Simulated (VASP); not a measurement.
# GaN (P6_3mc) in VASP: vibrations by perturbation theory with PBE

Aim: the vibrations by perturbation theory of GaN with PBE.

Program: VASP 6.6.1. These are calculated values, not measurements. Logs are shortened: lines on timing, memory, paths and dates and some standing lists are left out, and cuts for length are marked.

## 1. The cell of the first run

Symmetry: P6_3mc, No. 186, hexagonal system. Conventional cell: a = 3.218 Å, b = 3.218 Å, c = 5.243 Å, α = 90.00°, β = 90.00°, γ = 120.00°. Within 2.6 Å of Ga (site symmetry 3m) lie 4 N at 1.97 to 1.98 Å. N (site symmetry 3m) has 4 Ga at 1.97 to 1.98 Å within 2.6 Å.

## 2. Vibrations by perturbation theory, PBE

The input, INCAR:

```
PREC = Accurate
ENCUT = 600
EDIFF = 1E-8
ISMEAR = 0
SIGMA = 0.01
LREAL = F
LASPH = T
NELM = 120
ALGO = Normal
ISIF = 2
LWAVE = F
LCHARG = T
GGA = PE
IBRION = 8
NSW = 1
LEPSILON = T
GGA_COMPAT = F
```

The input, KPOINTS:

```
regular mesh
0
Gamma
  12 12 4
```

The input, POSCAR:

```
GaN
1.0
    3.2183708026      0.0000000000      0.0000000000
   -1.6091854013      2.7871908738      0.0000000000
    0.0000000000      0.0000000000      5.2431683762
Ga N
2 2
Direct
    0.6666666667      0.3333333333      0.4991348587
    0.3333333333      0.6666666667      0.9991348587
    0.6666666667      0.3333333333      0.8758651413
    0.3333333333      0.6666666667      0.3758651413
```

Potentials or basis: VASP PAW PBE potentials, release 64 (Ga_d, N).

On the command line:

```bash
cat potpaw_PBE.64/Ga_d/POTCAR potpaw_PBE.64/N/POTCAR > POTCAR
mpirun -np 1 vasp_std > vasp.out
```

OUTCAR:

```text
PREC = Accurate
   ENCUT = 600
   EDIFF = 1E-8
   ISMEAR = 0
   LREAL = F
   LASPH = T
   NELM = 120
   ISIF = 2
   GGA = PE
   IBRION = 8
   NSW = 1
   LEPSILON = T

 ion  position               nearest neighbor table
   1  0.667  0.333  0.499-   4 1.97   4 1.97   4 1.97   3 1.98
   2  0.333  0.667  0.999-   3 1.97   3 1.97   3 1.97   4 1.98
   3  0.667  0.333  0.876-   2 1.97   2 1.97   2 1.97   1 1.98
   4  0.333  0.667  0.376-   1 1.97   1 1.97   1 1.97   2 1.98

  LATTYP: Found a hexagonal cell.
 ALAT       =     3.2183708026
 C/A-ratio  =     1.6291374418

  Lattice vectors:

 A1 = (   3.2183708026,   0.0000000000,   0.0000000000)
 A2 = (  -1.6091854013,   2.7871908738,   0.0000000000)
 A3 = (   0.0000000000,   0.0000000000,   5.2431683762)

Analysis of symmetry for initial positions (statically):
=====================================================================
 Subroutine PRICEL returns:
 Original cell was already a primitive cell.

 Routine SETGRP: Setting up the symmetry group for a
 hexagonal supercell.

 Subroutine GETGRP returns: Found 12 space group operations
 (whereof  6 operations were pure point group operations)
 out of a pool of 24 trial point group operations.

The static configuration has the point symmetry C_3v.
 The point group associated with its full space group is C_6v.

Analysis of symmetry for dynamics (positions and initial velocities):
=====================================================================
 Subroutine PRICEL returns:
 Original cell was already a primitive cell.

 Routine SETGRP: Setting up the symmetry group for a
 hexagonal supercell.

 Subroutine GETGRP returns: Found 12 space group operations
 (whereof  6 operations were pure point group operations)
[... 874 lines left out ...]
 ---------------------------------------------------------------------------------
 ion    1
    1     2.63131    -0.00000    -0.00000
    2    -0.00000     2.63131    -0.00000
    3     0.00000    -0.00000     2.78038
 ion    2
    1     2.63131     0.00000     0.00000
    2     0.00000     2.63131     0.00000
    3     0.00000     0.00000     2.78038
 ion    3
    1    -2.63131     0.00000     0.00000
    2     0.00000    -2.63131     0.00000
    3     0.00000     0.00000    -2.78038
 ion    4
    1    -2.63131     0.00000     0.00000
    2     0.00000    -2.63131     0.00000
    3     0.00000     0.00000    -2.78038

 INTERNAL STRAIN TENSOR FOR ION    4 for displacements in x,y,z  (eV/Angst):
          X           Y           Z          XY          YZ          ZX
  --------------------------------------------------------------------------------
  x     0.00000     0.00000     0.00000    -8.21480     0.00000     4.37198
  y    -8.21480     8.21480    -0.00000     0.00000     4.76303    -0.00000
  z     4.43934     4.43934    -8.36502    -0.00000     0.00000     0.00000

 SECOND DERIVATIVES (NOT SYMMETRIZED)
 ------------------------------------
               1X          1Y          1Z          2X          2Y          2Z          3X          3Y          3Z          4X          4Y          4Z
  1X   -12.021767   -0.000000    0.000000    0.364608   -0.000000    0.000000    1.066329    0.000000   -0.000000   10.590830   -0.000000   -0.000000
  1Y     0.000000  -12.021767    0.000000    0.000000    0.364608    0.000000    0.000000    1.066329    0.000000    0.000000   10.590830    0.000000
  1Z     0.000000    0.000000  -18.550060    0.000000   -0.000000    7.906808    0.000000    0.000000    6.054090    0.000000    0.000000    4.589161
  2X     0.364608   -0.000000    0.000000  -12.021767   -0.000000   -0.000000   10.590830    0.000000    0.000000    1.066329    0.000000    0.000000
  2Y     0.000000    0.364608    0.000000    0.000000  -12.021767   -0.000000    0.000000   10.590830   -0.000000    0.000000    1.066329   -0.000000
  2Z     0.000000    0.000000    7.906808   -0.000000   -0.000000  -18.550060    0.000000   -0.000000    4.589161    0.000000    0.000000    6.054090
  3X     1.063448   -0.000000    0.000000   10.584756    0.000000    0.000000  -12.251672   -0.000000   -0.000000    0.603469    0.000000    0.000000
  3Y     0.000000    1.063448    0.000000    0.000000   10.584756    0.000000   -0.000000  -12.251672   -0.000000    0.000000    0.603469   -0.000000
  3Z     0.000000   -0.000000    6.020647    0.000000   -0.000000    4.604707    0.000000    0.000000  -16.342374   -0.000000    0.000000    5.717021
  4X    10.584756    0.000000    0.000000    1.063448   -0.000000   -0.000000    0.603469   -0.000000   -0.000000  -12.251672    0.000000    0.000000
  4Y    -0.000000   10.584756   -0.000000    0.000000    1.063448   -0.000000    0.000000    0.603469    0.000000   -0.000000  -12.251672    0.000000
  4Z     0.000000    0.000000    4.604707    0.000000    0.000000    6.020647    0.000000   -0.000000    5.717021   -0.000000   -0.000000  -16.342374

 Eigenvectors and eigenvalues of the dynamical matrix
 ----------------------------------------------------

   1 f  =   19.634164 THz   123.365088 2PiTHz  654.925200 cm-1    81.200339 meV
             X         Y         Z           dx          dy          dz
      1.609185  0.929064  2.617048    -0.000000   -0.000000    0.027194
     -0.000000  1.858127  5.238632    -0.000000   -0.000000   -0.027194
      1.609185  0.929064  4.592308    -0.000000   -0.000000   -0.706584
     -0.000000  1.858127  1.970724     0.000000    0.000000    0.706584
[... 71 lines left out ...]
  12 f/i=    0.004690 THz     0.029467 2PiTHz    0.156437 cm-1     0.019396 meV
             X         Y         Z           dx          dy          dz
      1.609185  0.929064  2.617048     0.000000   -0.000000   -0.645189
     -0.000000  1.858127  5.238632     0.000000   -0.000000   -0.645189
      1.609185  0.929064  4.592308     0.000000   -0.000000   -0.289364
     -0.000000  1.858127  1.970724     0.000000   -0.000000   -0.289364

--------------------------------------------------------------------------------------------------------

 MACROSCOPIC STATIC DIELECTRIC TENSOR IONIC CONTRIBUTION
 ------------------------------------------------------
           4.572119    -0.000000     0.000000
          -0.000000     4.572119     0.000000
           0.000000     0.000000     5.593693
 ------------------------------------------------------

 ELASTIC MODULI CONTR FROM IONIC RELAXATION (kBar)
 Direction    XX          YY          ZZ          XY          YZ          ZX
 --------------------------------------------------------------------------------
 XX        -484.6881    232.7645    238.1829     -0.0000      0.0000      0.0000
 YY         232.7645   -484.6881    238.1829      0.0000     -0.0000     -0.0000
 ZZ         238.1829    238.1829   -450.3834     -0.0000      0.0000      0.0000
 XY          -0.0000      0.0000     -0.0000   -358.7263     -0.0000     -0.0000
 YZ           0.0000     -0.0000      0.0000     -0.0000   -110.3089      0.0000
 ZX           0.0000     -0.0000      0.0000      0.0000      0.0000   -117.2978
 --------------------------------------------------------------------------------

 PIEZOELECTRIC TENSOR IONIC CONTR  for field in x, y, z        (C/m^2)
          XX          YY          ZZ          XY          YZ          ZX
  --------------------------------------------------------------------------------
  x     0.00000    -0.00000     0.00000     0.00000     0.00000    -0.68909
  y     0.00000    -0.00000     0.00000    -0.00000    -0.66825     0.00000
  z    -0.78984    -0.78984     1.49353     0.00000    -0.00000    -0.00000
```

OSZICAR:

```text
N       E                     dE             d eps       ncg     rms          rms(c)
DAV:   1     0.299123184706E+03    0.29912E+03   -0.20003E+04  2588   0.329E+03
DAV:   2     0.119136728230E+02   -0.28721E+03   -0.27828E+03  2782   0.575E+02
DAV:   3    -0.265297029902E+02   -0.38443E+02   -0.38056E+02  2880   0.166E+02
DAV:   4    -0.282328231419E+02   -0.17031E+01   -0.16978E+01  3502   0.370E+01
[... 263 lines left out ...]
RMM:  10    -0.247346626925E+00    0.85451E-06    0.12176E-07  5928   0.433E-04    0.329E-05
RMM:  11    -0.247346911004E+00   -0.28408E-06   -0.41637E-08  5711   0.175E-04    0.115E-05
RMM:  12    -0.247347030167E+00   -0.11916E-06   -0.55491E-08  6033   0.655E-05    0.382E-06
RMM:  13    -0.247346980445E+00    0.49721E-07    0.96569E-09  5917   0.261E-05    0.228E-06
RMM:  14    -0.247346982801E+00   -0.23557E-08    0.17809E-08  5927   0.109E-05    0.746E-07
 Linear response finished
```

stdout:

```text
POSCAR found type information on POSCAR GaN
 POSCAR found :  2 types and       4 ions
 scaLAPACK will be used
 LDA part: xc-table for (Slater+PW92), standard interpolation
 POSCAR, INCAR and KPOINTS ok, starting setup
 FFT: planning ... GRIDC
 FFT: planning ... GRID_SOFT
[... 101 lines left out ...]
 onal to |phi(0)> (-1.341368453360442E-004,1.895705814547455E-014)
 LRF_COMMUTATOR internal error: the vector H(1)-e(1) S(1) |phi(0)> is not orthog
 onal to |phi(0)> (1.487992189987825E-004,5.573319583618286E-014)
 LRF_COMMUTATOR internal error: the vector H(1)-e(1) S(1) |phi(0)> is not orthog
 onal to |phi(0)> (-1.309976598609167E-004,3.525998937270458E-014)
 LRF_COMMUTATOR internal error: the vector H(1)-e(1) S(1) |phi(0)> is not orthog
 onal to |phi(0)> (1.307638070178335E-004,1.543600317011062E-014)
 LRF_COMMUTATOR internal error: the vector H(1)-e(1) S(1) |phi(0)> is not orthog
 onal to |phi(0)> (-1.239112278450735E-004,-2.158689893505539E-014)
 LRF_COMMUTATOR internal error:
```

Run time: 62 min. Hardware: 1 thread of Oxide Virtual Turin-like, shared host; peak memory 0.84 GiB.

Results:

- Electronic dielectric tensor (diagonal): 5.96, 5.96, 6.26
- Born charges (mean of the diagonal): Ga +2.68; N -2.68 e
- Highest phonon frequency at Γ, LO-TO splitting left out: 655 cm⁻¹

Phonon frequencies in cm⁻¹ (negative: imaginary):
```
              q point                                frequencies
(0.000, 0.000, 0.000)  0 0 0 136 136 320 498 521 521 529 529 655
```

Electronic dielectric tensor:
```
5.96 0.00 0.00
0.00 5.96 0.00
0.00 0.00 6.26
```

Born effective charge tensors (e):
atom 1, Ga
```
2.63 0.00 0.00
0.00 2.63 0.00
0.00 0.00 2.78
```
atom 2, Ga
```
2.63 0.00 0.00
0.00 2.63 0.00
0.00 0.00 2.78
```
atom 3, N
```
-2.63  0.00  0.00
 0.00 -2.63  0.00
 0.00  0.00 -2.78
```
atom 4, N
```
-2.63  0.00  0.00
 0.00 -2.63  0.00
 0.00  0.00 -2.78
```
